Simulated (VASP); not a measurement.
MgO: single point with PBE+D3(BJ)

The system is MgO, a slab with vacuum.

```
CELL_PARAMETERS angstrom
3.29452 0.00000 0.00000
-1.64726 2.85314 0.00000
0.00000 0.00000 17.50000
ATOMIC_POSITIONS crystal
Mg 0.33333 0.66667 0.25714
Mg 0.33333 0.83333 0.50571
O 0.66667 0.33333 0.25714
O 0.66667 0.50000 0.50571
```

This cell differs from its parent crystal: layers slid over each other.

| Property | Result |
| --- | --- |
| Program | VASP 6.6.1 |
| Task | single point |
| Functional | PBE |
| Dispersion | D3(BJ) |
| Potentials or basis | VASP PAW PBE potentials, release 64 (Mg, O) |
| Cutoff | 520 eV |
| k mesh | 9 × 9 × 1 |
| Occupations | gaussian, width 0.05 eV |
| Spin | no spin polarisation |
| Dipole correction | yes |
| Further INCAR settings | ALGO = Normal; EDIFF = 1e-06; NBANDS = 16; NELMDL = -8 |

| Item | Value |
| --- | --- |
| Largest force | 0.054 eV/Å |
| Band gap on the k mesh | 2.96 eV (least direct gap 3.34 eV) |
| Dispersion energy per atom | -0.102 eV |

Forces in eV/Å, atoms in the order of the input:
```
Mg   0.006 -0.007  0.053
Mg  -0.003  0.009 -0.053
O    0.003 -0.009 -0.002
O   -0.006  0.007  0.002
```

Levels at points of the mesh, in eV from the valence-band top:
```tsv
k point	band 5	band 6	band 7	band 8	band 9	band 10	band 11	band 12
(0.00, 0.00, 0.00)	-0.39	-0.38	-0.38	-0.38	2.96	3.95	5.04	6.23
```

It took 3.1 min on 1 thread of Intel Xeon 8481C, on a shared host, peak memory 0.34 GiB.

Caveat: the cell differs from its parent crystal (layers slid over each other).
